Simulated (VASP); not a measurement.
A run of VASP 6.6.1 is set up as follows.

The input INCAR:

```
ALGO = Normal
EDIFF = 1E-7
EDIFFG = -0.08
ENCUT = 600
GGA = PE
GGA_COMPAT = F
IBRION = 2
ISIF = 3
ISMEAR = 0
LASPH = T
LCHARG = F
LREAL = F
LWAVE = F
NELM = 120
NELMIN = 4
NSW = 36
PREC = Accurate
SIGMA = 0.15
```

Contents of KPOINTS:

```
k-points
0
Gamma
  2 2 3
```

File POSCAR:

```
Zr3AlN3
1.0
    6.5000000000      0.0000000000      0.0000000000
   -3.2500000000      5.6291651200      0.0000000000
    0.0000000000      0.0000000000      5.0500000000
Zr Al N
6 2 6
Direct
    0.6400000000      0.9200000000      0.7500000000
    0.0800000000      0.7200000000      0.7500000000
    0.2800000000      0.3600000000      0.7500000000
    0.3600000000      0.0800000000      0.2500000000
    0.9200000000      0.2800000000      0.2500000000
    0.7200000000      0.6400000000      0.2500000000
    0.6666666700      0.3333333300      0.7500000000
    0.3333333300      0.6666666700      0.2500000000
    0.3700000000      0.0600000000      0.7500000000
    0.6900000000      0.6300000000      0.7500000000
    0.9400000000      0.3100000000      0.7500000000
    0.3100000000      0.3700000000      0.2500000000
    0.0600000000      0.6900000000      0.2500000000
    0.6300000000      0.9400000000      0.2500000000
```

Potentials or basis: VASP PAW PBE potentials, release 64 (Zr_sv, Al, N).

Command:

```sh
$ cat potpaw_PBE.64/Zr_sv/POTCAR potpaw_PBE.64/Al/POTCAR potpaw_PBE.64/N/POTCAR > POTCAR
$ mpirun -np 1 vasp_std > vasp.out
```

**Question.** Estimate the relaxed cell.

**Answer.** a = 6.822 Å, b = 6.822 Å, c = 4.621 Å, α = 90.00°, β = 90.00°, γ = 120.00°.

**Question.** Estimate the band gap on the k mesh.

**Answer.** Zero (bands 54 and 55 overlap by 1.51 eV).

**Question.** Estimate the space group after relaxing (to 0.1 Å).

**Answer.** P6_3/m (No. 176).

**Question.** Estimate the relaxed volume.

**Answer.** 13.30 Å³/atom.

Step by step:
```csv
step,energy change (eV),largest force (eV/Å),pressure (GPa),volume (Å³)
1,0.0000,1.3209,6.72,184.78
2,-1.5504,0.6783,-11.90,198.85
3,-1.6331,0.6423,-9.24,195.71
4,-1.9631,0.7460,8.08,179.31
5,-2.1590,0.7056,0.63,185.07
6,-2.2822,0.3877,0.94,184.83
7,-2.3113,0.1737,1.32,184.65
8,-2.3144,0.0951,-1.74,187.56
9,-2.3221,0.0774,-0.37,186.22
```

Caveat: the k points lie up to 0.53 Å⁻¹ apart in the final cell, too coarse for converged energies and pressures of a metal; the relaxation stopped at a loose force limit of 0.08 eV/Å, so its end isn't a converged minimum.

The PBE cell relaxation behind this (14 atoms in its input) took 14 min (wall time) on one MPI rank of virtual AMD Turin. The host was shared with other jobs.
